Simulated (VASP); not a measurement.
# I (Cmce) in VASP: a series of runs

I is run at these levels: r2SCAN, PBE; tasks: single point.

Everything below comes from runs of VASP 6.6.1. Logs are shortened: lines on timing, memory, paths and dates and some standing lists are left out, and cuts for length are marked.

## Step 1: The cell of the first run

It takes space group Cmce (No. 64, orthorhombic). Conventional cell: a = 7.585 Å, b = 4.550 Å, c = 9.663 Å, α = 90.00°, β = 90.00°, γ = 90.00°. I (site symmetry m) has 3 I at 2.71 to 3.39 Å within 3.6 Å.

## Step 2: Single point, r2SCAN (41.68 Å³/atom)

Input file POSCAR:

```
I
1.0
    3.7924080052     -2.2750272080      0.0000000000
    3.7924080052      2.2750272080      0.0000000000
    0.0000000000      0.0000000000      9.6627037061
I
4
Direct
    0.8452745256      0.1547254744      0.8800124193
    0.3452745256      0.6547254744      0.6199875807
    0.1547254744      0.8452745256      0.1199875807
    0.6547254744      0.3452745256      0.3800124193
```

Input file INCAR.step1:

```
SYSTEM = I
PREC     = Accurate       ! precision mode
ENCUT    = 520            ! plane-wave cutoff, eV
ISMEAR   = 0              ! smearing method
SIGMA    = 0.01           ! smearing width, eV
LREAL    = .False.        ! projectors in reciprocal space
LASPH    = .True.         ! aspherical terms in the spheres
NELM     = 80             ! most SCF steps
NBANDS   = 22             ! bands
GGA      = PE             ! functional
ALGO     = Normal         ! electronic algorithm
EDIFF    = 1E-4           ! SCF threshold, eV
LWAVE    = .True.         ! write WAVECAR
LCHARG   = .False.        ! write CHGCAR
```

Input file INCAR.step2:

```
SYSTEM = I
PREC     = Accurate       ! precision mode
ENCUT    = 520            ! plane-wave cutoff, eV
EDIFF    = 1E-6           ! SCF threshold, eV
ISMEAR   = 0              ! smearing method
SIGMA    = 0.01           ! smearing width, eV
LREAL    = .False.        ! projectors in reciprocal space
LASPH    = .True.         ! aspherical terms in the spheres
NELM     = 80             ! most SCF steps
ALGO     = Normal         ! electronic algorithm
ISIF     = 2              ! what is computed and relaxed
LWAVE    = .False.        ! write WAVECAR
LCHARG   = .False.        ! write CHGCAR
METAGGA  = R2SCAN         ! meta-GGA
LMIXTAU  = .True.       
NBANDS   = 22             ! bands
ISTART   = 1
```

Input file KPOINTS:

```
Automatic mesh
0
Gamma
  6 6 2
  0 0 0
```

Potentials or basis: VASP PAW PBE potentials, release 64 (I).

On the command line:

```sh
cat potpaw_PBE.64/I/POTCAR > POTCAR
cp INCAR.step1 INCAR
mpirun -np 1 vasp_std > vasp.out
cp INCAR.step2 INCAR
mpirun -np 1 vasp_std > vasp.out
```

OUTCAR:

```text
SYSTEM = I
   PREC = Accurate
   ENCUT = 520
   EDIFF = 1E-6
   ISMEAR = 0
   LREAL = .False.
   LASPH = .True.
   NELM = 80
   ISIF = 2
   METAGGA = R2SCAN
   ISTART = 1

 ion  position               nearest neighbor table
   1  0.845  0.155  0.880-   3 2.71   2 3.39   2 3.39
   2  0.345  0.655  0.620-   4 2.71   1 3.39   1 3.39
   3  0.155  0.845  0.120-   1 2.71   4 3.39   4 3.39
   4  0.655  0.345  0.380-   2 2.71   3 3.39   3 3.39

  LATTYP: Found a base centered orthorhombic cell.
 ALAT       =     4.5500544160
 B/A-ratio  =     1.6669725935
 C/A-ratio  =     2.1236457463

  Lattice vectors:

 A1 = (  -3.7924080052,  -2.2750272080,   0.0000000000)
 A2 = (   3.7924080052,  -2.2750272080,   0.0000000000)
 A3 = (   0.0000000000,   0.0000000000,   9.6627037061)

Analysis of symmetry for initial positions (statically):
=====================================================================
 Subroutine PRICEL returns:
 Original cell was already a primitive cell.

 Routine SETGRP: Setting up the symmetry group for a
 base centered orthorhombic supercell.

 Subroutine GETGRP returns: Found  8 space group operations
 (whereof  4 operations were pure point group operations)
 out of a pool of  8 trial point group operations.

The static configuration has the point symmetry C_2h.
 The point group associated with its full space group is D_2h.

Analysis of symmetry for dynamics (positions and initial velocities):
=====================================================================
 Subroutine PRICEL returns:
 Original cell was already a primitive cell.

 Routine SETGRP: Setting up the symmetry group for a
 base centered orthorhombic supercell.

 Subroutine GETGRP returns: Found  8 space group operations
 (whereof  4 operations were pure point group operations)
 out of a pool of  8 trial point group operations.

The dynamic configuration has the point symmetry C_2h.
 The point group associated with its full space group is D_2h.

 Subroutine INISYM returns: Found  8 space group operations
 (whereof  4 operations are pure point group operations),
 and found     1 'primitive' translations

----------------------------------------------------------------------------------------

                                     Primitive cell

  volume of cell :     166.7364

  direct lattice vectors                    reciprocal lattice vectors
     3.792408005 -2.275027208  0.000000000     0.131842354 -0.219777591  0.000000000
     3.792408005  2.275027208  0.000000000     0.131842354  0.219777591  0.000000000
     0.000000000  0.000000000  9.662703706     0.000000000  0.000000000  0.103490703

  length of vectors
     4.422454892  4.422454892  9.662703706     0.256290062  0.256290062  0.103490703

  position of ions in fractional coordinates (direct lattice)
     0.845274526  0.154725474  0.880012419
     0.345274526  0.654725474  0.619987581
     0.154725474  0.845274526  0.119987581
     0.654725474  0.345274526  0.380012419

  ion indices of the primitive-cell ions
   primitive index   ion index
                 1           1
                 2           2
                 3           3
                 4           4

----------------------------------------------------------------------------------------

 KPOINTS: Automatic mesh

Automatic generation of k-mesh.
 Grid dimensions read from file:
 generate k-points for:    6    6    2

 Generating k-lattice:

  Cartesian coordinates                     Fractional coordinates (reciprocal lattice)
     0.021973726 -0.036629599  0.000000000     0.166666667  0.000000000  0.000000000
     0.021973726  0.036629599  0.000000000     0.000000000  0.166666667  0.000000000
     0.000000000  0.000000000  0.051745352     0.000000000  0.000000000  0.500000000

  Length of vectors
     0.042715010  0.042715010  0.051745352

  Shift w.r.t. Gamma in fractional coordinates (k-lattice)
     0.000000000  0.000000000  0.000000000

 Subroutine IBZKPT returns following result:
 ===========================================

 Found     26 irreducible k-points:

 Following reciprocal coordinates:
            Coordinates               Weight
  0.000000  0.000000  0.000000      1.000000
  0.166667  0.000000  0.000000      4.000000
  0.333333 -0.000000  0.000000      4.000000
  0.500000 -0.000000  0.000000      2.000000
  0.166667  0.166667  0.000000      2.000000
  0.333333  0.166667  0.000000      4.000000
[... 16 lines left out ...]
  0.333333  0.333333  0.500000      2.000000
  0.500000  0.333333  0.500000      4.000000
 [... further k-points ...]
   k-points           NKPTS =     26   k-points in BZ     NKDIM =     26   number of bands    NBANDS=     22
   number of dos      NEDOS =    301   number of ions     NIONS =      4
   total plane-waves  NPLWV =  93312
   dimension x,y,z NGX =    36 NGY =   36 NGZ =   72
   dimension x,y,z NGXF=    72 NGYF=   72 NGZF=  144
   ions per type =               4
   NGX,Y,Z   is equivalent  to a cutoff of  13.53, 13.53, 12.39 a.u.
   NGXF,Y,Z  is equivalent  to a cutoff of  27.07, 27.07, 24.78 a.u.
 SYSTEM =  I
   PREC   = accura    normal or accurate (medium, high low for compatibility)
   ISTART =      1    job   : 0-new  1-cont  2-samecut
   ICHARG =      0    charge: 1-file 2-atom 10-const
   ISPIN  =      1    spin polarized calculation?
   LNONCOLLINEAR =      F non collinear calculations
   LSORBIT =      F    spin-orbit coupling
   LASPH  =      T    aspherical Exc in radial PAW
   ENCUT  =  520.0 eV  38.22 Ry    6.18 a.u.   8.22  8.22 17.97*2*pi/ulx,y,z
   NELM   =     80;   NELMIN=  2; NELMDL=  0     # of ELM steps
   EDIFF  = 0.1E-05   stopping-criterion for ELM
   LREAL  =      F    real-space projection
   EDIFFG = 0.1E-04   stopping-criterion for IOM
   NSW    =      0    number of steps for IOM
   IBRION =     -1    ionic relax: 0-MD 1-quasi-New 2-CG
   NFREE  =      0    steps in history (QN), initial steepest desc. (CG)
   ISIF   =      2    stress and relaxation
   ISYM   =      2    0-nonsym 1-usesym 2-fastsym
   POTIM  = 0.5000    time-step for ionic-motion
   TEBEG  =    0.0;   TEEND  =   0.0 temperature during run
   PSTRESS=    0.0 pullay stress
   NELECT =      28.0000    total number of electrons
   NUPDOWN=      -1.0000    fix difference up-down
   EMIN   =  10.00;   EMAX   =-10.00  energy-range for DOS
   EFERMI =   0.00;   METHOD = LEGACY
   ISMEAR =     0;   SIGMA  =   0.01  broadening in eV -4-tet -1-fermi 0-gaus
   EFERMI_NEDOS =   21; number of points for ismear=-14 and -15
   IALGO  =     38    algorithm
   IMIX   =      4    mixing-type and parameters
     AMIX     =   0.40;   BMIX     =  1.00
     AMIX_MAG =   1.60;   BMIX_MAG =  1.00
  volume/ion in A,a.u.               =      41.68       281.30
  Fermi-wavevector in a.u.,A,eV,Ry     =   0.903200  1.706801 11.099235  0.815771
  Thomas-Fermi vector in A             =   2.026497
   LORBIT       =      0    0 simple, 1 ext, 2 COOP (PROOUT), +10 PAW based schemes
   METAGGA = R2SCAN    functional components
   LHFCALC =     F    Hartree Fock is set to
   AEXX    =    0.0000 exact exchange contribution
   IVDW    =     0    specifies the selected vdW correction
   LEPSILON=     F    determine dielectric tensor
   LRPA    =     F    only Hartree local field effects (RPA)
 non-spin polarized calculation
 Gauss-broadening in eV      SIGMA  =   0.01
  energy-cutoff  :      520.00
  volume of cell :      166.74
 maximum number of plane-waves:      4510
 NGX is ok and might be reduce to    36

 number of electron      28.0000000 magnetization

 Free energy of the ion-electron system (eV)
  ---------------------------------------------------
  ext. energy  EPLUGINS =         0.00000000
  ---------------------------------------------------
  free energy    TOTEN  =       -98.16982431 eV

  energy without entropy =      -98.16982431  energy(sigma->0) =      -98.16982431

 E-fermi :   2.6125     XC(G=0):  -8.4878

 val. band max:        2.5618604604   @ k =   0.0000   0.0000   0.0000
 cond. band min:       3.9301312337   @ k =   0.5000   0.5000   0.0000
 fundamental gap:      1.3682707733
 Fermi energy:         2.6124538075

 k-point     1 :       0.0000    0.0000    0.0000
  band No.  band energies     occupation
      1     -11.6638      2.00000
      2     -10.9750      2.00000
      3      -9.6785      2.00000
      4      -8.2947      2.00000
      5      -2.3870      2.00000
      6      -0.6983      2.00000
[... 14 lines left out ...]
     21      10.2779      0.00000
     22      10.8428      0.00000

 k-point     2 :       0.1667    0.0000    0.0000
  band No.  band energies     occupation
      1     -11.5562      2.00000
      2     -10.9406      2.00000
      3      -9.5887      2.00000
      4      -8.4026      2.00000
      5      -2.3660      2.00000
      6      -1.0337      2.00000
[... 14 lines left out ...]
     21      10.0543      0.00000
     22      10.4937      0.00000

 k-point     3 :       0.3333   -0.0000    0.0000
  band No.  band energies     occupation
      1     -11.2867      2.00000
      2     -10.9054      2.00000
      3      -9.3536      2.00000
      4      -8.6884      2.00000
      5      -2.4200      2.00000
      6      -1.8660      2.00000
[... 14 lines left out ...]
     21      10.5220      0.00000
     22      11.6226      0.00000

 k-point     4 :       0.5000   -0.0000    0.0000
  band No.  band energies     occupation
      1     -11.0138      2.00000
      2     -11.0138      2.00000
      3      -9.0377      2.00000
      4      -9.0377      2.00000
      5      -2.3837      2.00000
      6      -2.3837      2.00000
[... 14 lines left out ...]
     21      11.5568      0.00000
     22      11.5568      0.00000

 k-point     5 :       0.1667    0.1667    0.0000
  band No.  band energies     occupation
      1     -11.5991      2.00000
      2     -10.9266      2.00000
      3      -9.6191      2.00000
      4      -8.2799      2.00000
      5      -2.3308      2.00000
      6      -0.7647      2.00000
[... 14 lines left out ...]
     21      10.2503      0.00000
     22      10.5893      0.00000

 k-point     6 :       0.3333    0.1667    0.0000
  band No.  band energies     occupation
      1     -11.4500      2.00000
      2     -10.8691      2.00000
      3      -9.4921      2.00000
      4      -8.3914      2.00000
      5      -2.2930      2.00000
      6      -1.1559      2.00000
[... 14 lines left out ...]
     21      10.5823      0.00000
     22      10.8641      0.00000

 k-point     7 :       0.5000    0.1667    0.0000
  band No.  band energies     occupation
      1     -11.1945      2.00000
      2     -10.8700      2.00000
      3      -9.2654      2.00000
      4      -8.7099      2.00000
      5      -2.3704      2.00000
      6      -1.9704      2.00000
[... 324 lines left out ...]
      6      -2.0135      2.00000
[... 14 lines left out ...]
     21      10.7787      0.00000
     22      10.7787      0.00000

 k-point    21 :      -0.3333    0.1667    0.5000
  band No.  band energies     occupation
      1     -11.0141      2.00000
      2     -11.0141      2.00000
      3      -9.0401      2.00000
      4      -9.0401      2.00000
      5      -2.0238      2.00000
      6      -2.0238      2.00000
[... 14 lines left out ...]
     21      11.1676      0.00000
     22      11.1676      0.00000

 k-point    22 :      -0.1667    0.1667    0.5000
  band No.  band energies     occupation
      1     -11.1575      2.00000
      2     -11.1575      2.00000
      3      -9.0138      2.00000
      4      -9.0138      2.00000
      5      -2.0201      2.00000
      6      -2.0201      2.00000
[... 14 lines left out ...]
     21      10.3070      0.00000
     22      10.3070      0.00000

 k-point    23 :       0.3333    0.3333    0.5000
  band No.  band energies     occupation
      1     -11.2160      2.00000
      2     -11.2160      2.00000
      3      -8.8259      2.00000
      4      -8.8259      2.00000
      5      -1.6090      2.00000
      6      -1.6090      2.00000
[... 14 lines left out ...]
     21      10.6944      0.00000
     22      10.6944      0.00000

 k-point    24 :       0.5000    0.3333    0.5000
  band No.  band energies     occupation
      1     -11.1196      2.00000
      2     -11.1196      2.00000
      3      -8.8467      2.00000
      4      -8.8467      2.00000
      5      -1.7945      2.00000
      6      -1.7945      2.00000
[... 14 lines left out ...]
     21      10.6083      0.00000
     22      10.6083      0.00000

 [... further k-points ...]
[... 5 lines left out ...]
  --------------------------------------------------------------------------------------
  -------------------------------------------------------------------------------------
  Total        0.2686342      1.7095152      3.2459845      0.0000000      0.0000000      0.0000000
  in kB        2.5813183     16.4268100     31.1908141      0.0000000      0.0000000      0.0000000
  external PRESSURE =      16.7329808 kB  Pullay stress =       0.0000000 kB

 VOLUME and BASIS-vectors are now :
 -----------------------------------------------------------------------------
  energy-cutoff  :      520.00
  volume of cell :      166.74
      direct lattice vectors                 reciprocal lattice vectors
     3.792408005 -2.275027208  0.000000000     0.131842354 -0.219777591  0.000000000
     3.792408005  2.275027208  0.000000000     0.131842354  0.219777591  0.000000000
     0.000000000  0.000000000  9.662703706     0.000000000  0.000000000  0.103490703

 POSITION                                       TOTAL-FORCE (eV/Angst)
 -----------------------------------------------------------------------------------
      3.79241     -1.57102      8.50330         0.000000      0.260313     -0.299166
      3.79241      0.70401      5.99076         0.000000      0.260313      0.299166
      3.79241      1.57102      1.15940         0.000000     -0.260313      0.299166
      3.79241     -0.70401      3.67195         0.000000     -0.260313     -0.299166
 -----------------------------------------------------------------------------------
    total drift:                               -0.000000      0.000000      0.000000

  FREE ENERGIE OF THE ION-ELECTRON SYSTEM (eV)
  ---------------------------------------------------
  free  energy   TOTEN  =       -98.1698243111 eV

  energy  without entropy=      -98.1698243111  energy(sigma->0) =      -98.16982431
```

It took 4.1 min on 1 thread of Intel Xeon 8259CL, shared host; peak memory 0.35 GiB.

Results:

```
Free energy            : -98.1698 eV
Pressure               : 1.7 GPa
Largest force          : 0.397 eV/Å
Band gap on the k mesh : 1.37 eV (least direct gap 1.47 eV)
```

Forces on the atoms (eV/Å):
```
I    0.000  0.260 -0.299
I    0.000  0.260  0.299
I    0.000 -0.260  0.299
I    0.000 -0.260 -0.299
```

Caveat: the PAW data sets were made with another functional, which shifts forces and pressure a little; spin-orbit coupling is left out, which moves the levels of the heavy elements. r2SCAN opens gaps a little over a GGA but as a rule still falls short of measured ones.

[end of part 1 of 3]
